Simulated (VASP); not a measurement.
A run of VASP 6.6.1:

INCAR

```
  PREC = Accurate
  ENCUT = 520
  EDIFF = 1E-6
  ISMEAR = -1
  SIGMA = 0.01
  LREAL = False
  LASPH = True
  NELM = 120
  ALGO = Normal
  ISIF = 2
  LWAVE = False
  LCHARG = False
  GGA = PE
  NBANDS = 109
  NELECT = 184.0
  GGA_COMPAT = False
```

The input KPOINTS:

```
Automatic mesh
0
Gamma
  1 1 1
```

POSCAR

```
Hf8O17
1.0
   -0.8928957600      5.2118650200      5.2772089100
    4.2682157100      0.0000000000      5.2721038500
    5.1611114700      5.2118650200     -0.0051050600
Hf O
8 17
Direct
    0.4346766196      0.2916917428     -0.0028854397
    0.9970385327      0.7316358435      0.4803702696
   -0.0225266778      0.7828934651      0.9533066561
    0.4955393717      0.3213501274      0.4289136164
    0.0612498561      0.2081122836      0.5036278340
    0.5271321511      0.7545195599      0.9927459880
    0.5192179885      0.7331064821      0.5380603012
    0.9715078359      0.2390073577      0.0473375137
    0.1302765018      0.8349981022      0.6159450487
    0.6334083307      0.3370774217      0.1025117585
    0.1093522378      0.4305567619      0.1240129917
    0.6061969376      0.9273257826      0.6204473322
    0.3757769344      0.6653631190      0.8667404953
    0.8869076690      0.1554827143      0.3738872877
    0.3801313069      0.0918202397      0.3523967512
    0.8710628471      0.5937616091      0.8703534721
    0.2882643762      0.0645653112      0.0188328904
    0.8244477534      0.5239582896      0.5409572812
    0.0118483218      0.1041928030      0.8216503711
    0.6107533839      0.6229351565      0.2795160479
    0.1880871135      0.3725460381      0.5898019160
    0.6759742139      0.9882072076      0.9441658997
    0.4820514070      0.3928924839      0.6771481875
    0.9131482584      0.8864994053      0.2038518156
    0.2868734238      0.6383592579      0.2637529290
```

Potentials or basis: VASP PAW PBE potentials, release 64 (Hf_pv, O).

The run is started by

```sh
$ cat potpaw_PBE.64/Hf_pv/POTCAR potpaw_PBE.64/O/POTCAR > POTCAR
$ mpirun -np 1 vasp_gam > vasp.out
```

Hardware: 1 thread of Intel(R) Xeon(R) Processor (Emerald Rapids) (shared host).

How long does it take, and how much memory?

It took 76 s on 1 thread of Intel(R) Xeon(R) Processor (Emerald Rapids), on a shared host, peak memory 0.37 GiB. Counts: scf iterations 16, k points 1.
